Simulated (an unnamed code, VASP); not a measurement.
## SbAs2: VASP beside the unnamed code

File INCAR:

```
ALGO = Normal
EDIFF = 1E-7
EDIFFG = -0.04
ENCUT = 600
GGA = PE
IBRION = 2
ISIF = 3
ISMEAR = 0
LASPH = True
LCHARG = False
LREAL = False
LWAVE = False
NELM = 100
NSW = 90
PREC = Accurate
SIGMA = 0.1
```

Contents of KPOINTS:

```
k-points
0
Gamma
  4 4 4
```

The input POSCAR:

```
SbAs2
1.0
    0.0000000000      3.2396358569      3.2396358569
    3.2396358569      0.0000000000      3.2396358569
    3.2396358569      3.2396358569      0.0000000000
Sb As
1 2
Direct
    0.0000000000      0.0000000000      0.0000000000
    0.2500000000      0.2500000000      0.2500000000
    0.7500000000      0.7500000000      0.7500000000
```

Input for the unnamed code:

```yaml
crystal:
  lattice:
    - [0.0, 3.2396358569, 3.2396358569]
    - [3.2396358569, 0.0, 3.2396358569]
    - [3.2396358569, 3.2396358569, 0.0]
  atoms:
    - { symbol: Sb, position: [0.0, 0.0, 0.0] }
    - { symbol: As, position: [0.25, 0.25, 0.25] }
    - { symbol: As, position: [0.75, 0.75, 0.75] }
basis:
  ecutwfc: 420
kpoints:
  mp_grid: { grid: [4, 4, 4] }
hamiltonian:
  xc: pbe
scf:
  occupations: { method: gaussian, width: 0.1 }
  lower_state_search: "off"
output:
  forces: true
  stress: true
  eigenvalues: true
relax:
  adjacent_minimum: "off"
  f_tol: 0.04
  max_steps: 70
  cell: { stress_tol: 0.4 }
```

Alike in both runs: task relaxation of cell and atoms; functional PBE; k mesh 4 × 4 × 4; occupations gaussian, width 0.1 eV; no spin polarisation.

|  | VASP | unnamed code |
| --- | --- | --- |
| version | VASP 6.6.1 | unnamed code |
| potentials or method | VASP PAW PBE potentials, release 64 (Sb, As), cutoff 600 eV | scalar-relativistic, plane waves, PAW |
| valence electrons in the cell | 15 | 45 |

VASP gave:

| Quantity | Value |
| --- | --- |
| gap on the k mesh at the Fermi level, each at its own relaxed structure (eV) | none |
| relaxed volume (Å³/atom) | 26.13 |
| relaxed cell length with the largest relative difference (Å) | 4.804 |

Task: Estimate the unnamed code's values.

Result: gap on the k mesh at the Fermi level, each at its own relaxed structure (eV): none; relaxed volume (Å³/atom): 26.15; relaxed cell length with the largest relative difference (Å): 4.805.

A gap of «none» marks a metal or a gap that the smearing closes. VASP's potentials hold 15 valence electrons a cell and the unnamed code's 45, so a difference there can come from the potentials and not from the codes.

The k mesh is coarse, so the values compare programs but aren't converged. Neither program's run includes spin-orbit coupling. Noted on VASP's run: the volume moved by over 15 %.
